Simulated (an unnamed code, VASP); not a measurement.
## Two plane-wave programs on C

```xyz
2
Lattice="2.4562 0.0000 0.0000 -1.2281 2.1271 0.0000 0.0000 0.0000 8.5238" Properties=species:S:1:pos:R:3 pbc="T T T"
C     0.0000    1.4181    0.0000
C     1.2281    0.7090    0.0000
```

Alike in both runs: task relaxation of cell and atoms; functional LDA; k mesh 18 × 18 × 6; occupations gaussian, width 0.1 eV; no spin polarisation.

```csv
,VASP,unnamed code
version,VASP 6.6.1,unnamed code
potentials or method,"VASP PAW LDA potentials, release 64 (C), cutoff 600 eV","scalar-relativistic, plane waves, PAW"
valence electrons in the cell,8,8
```

|  | VASP | unnamed code | unnamed code less VASP |
| --- | --- | --- | --- |
| gap on the k mesh at the Fermi level, each at its own relaxed structure (eV) | none | none | - |
| relaxed volume (Å³/atom) | 9.29 | 22.07 | +12.780 |
| relaxed cell length with the largest relative difference (Å) | 3.585 | 8.526 | +4.9411 |

LDA's correlation is that of Perdew and Zunger in VASP and of Perdew and Wang (1992) in the unnamed code. A gap of «none» marks a metal or a gap that the smearing closes. One of these differences is far larger than is usual between the two programs; its cause wasn't traced. The unnamed code's warnings: xc potential rough in thin density.

Noted on VASP's run: the volume moved by over 15 %.

How long it took:

- unnamed code: 8.2 s of wall time on 2 threads of an Arm Neoverse V1, started by `dft run input.yaml --threads 2 --pin off --max-ram 5120MiB --backend cpu --events-out ev --progress --plain --runs-dir out`.

Each time is that of a single run on a host shared with other jobs, which can slow it. The unnamed code's time covers its whole relaxation, of 4 steps. The unnamed code was a development build.
